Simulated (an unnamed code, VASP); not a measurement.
**Two plane-wave programs on HfN**

POSCAR

```
HfN
1.0
    0.0000000000      2.4548220000      2.8230453000
    2.4548220000      0.0000000000      2.8230453000
    2.4548220000      2.4548220000      0.0000000000
Hf N
1 1
Direct
    0.0000000000      0.0000000000      0.0000000000
    0.7500000000      0.7500000000      0.7500000000
```

Contents of INCAR.step1:

```
SYSTEM = HfN
ALGO = Normal
EDIFF = 1E-4
ENCUT = 520
GGA = PE
ISMEAR = 0
LASPH = .True.
LCHARG = .False.
LREAL = .False.
LWAVE = .True.
NBANDS = 14
NELM = 80
PREC = Accurate
SIGMA = 0.15
```

File INCAR.step2:

```
SYSTEM = HfN
ALGO = Normal
EDIFF = 1E-6
ENCUT = 520
ISIF = 2
ISMEAR = 0
ISTART = 1
LASPH = .True.
LCHARG = .False.
LMIXTAU = .True.
LREAL = .False.
LWAVE = .False.
METAGGA = R2SCAN
NBANDS = 14
NELM = 80
PREC = Accurate
SIGMA = 0.15
```

File KPOINTS:

```
k-points
0
Gamma
  16 16 16
  0 0 0
```

Input for the unnamed code:

```yaml
crystal:
  lattice:
    - [0.0, 2.454822, 2.8230453]
    - [2.454822, 0.0, 2.8230453]
    - [2.454822, 2.454822, 0.0]
  atoms:
    - { symbol: Hf, position: [0.0, 0.0, 0.0] }
    - { symbol: "N", position: [0.75, 0.75, 0.75] }
basis:
  ecutwfc: 500
kpoints:
  mp_grid: { grid: [16, 16, 16] }
hamiltonian:
  xc: r2scan
scf:
  occupations: { method: gaussian, width: 0.15 }
output:
  forces: true
  stress: true
  eigenvalues: true
```

Change from the starting cell: strain +0.1500 x Voigt [0, 0, 1, 0, 0, 0], atoms carried along.

Alike in both runs: task single point; functional r2SCAN; k mesh 16 × 16 × 16; occupations gaussian, width 0.15 eV; no spin polarisation.

|  | VASP | unnamed code |
| --- | --- | --- |
| version | VASP 6.6.1 | unnamed code |
| potentials or method | VASP PAW PBE potentials, release 64 (Hf_pv, N) | scalar-relativistic, plane waves, PAW |
| plane-wave cutoff (eV) | 520 | 500 |
| valence electrons in the cell | 15 | 31 |

|  | VASP | unnamed code | unnamed code less VASP |
| --- | --- | --- | --- |
| gap on the k mesh at the Fermi level (eV) | none | none | - |
| pressure (GPa) | -24.2 | -22.9 | +1.26 |
| traceless stress, the component that is largest in VASP (GPa) | -16.09 | -15.92 | +0.169 |

VASP's potentials were made for PBE, not for r2SCAN. A gap of «none» marks a metal or a gap that the smearing closes. VASP's potentials hold 15 valence electrons a cell and the unnamed code's 31, so a difference there can come from the potentials and not from the codes.

Neither program's run includes spin-orbit coupling.

Cost of the runs:

|  | unnamed code | VASP |
| --- | --- | --- |
| wall time | 77 s | not given |
| run on | 1 thread | 1 core |
| processor | Intel Xeon at 2.5 GHz (Skylake/Cascade Lake) | Intel Xeon Platinum 8375C (Ice Lake) |
| launch command | `dft run input.yaml --threads 1 --pin off --max-ram 2560MiB --backend cpu --events-out ev --progress --plain --runs-dir out` | `mpirun -np 1 vasp_std > vasp.out` |

Each run was timed once on a shared host, so it is rough. A time includes anything else that the run computed. The unnamed code was a development build. These times show the scale of the cost.
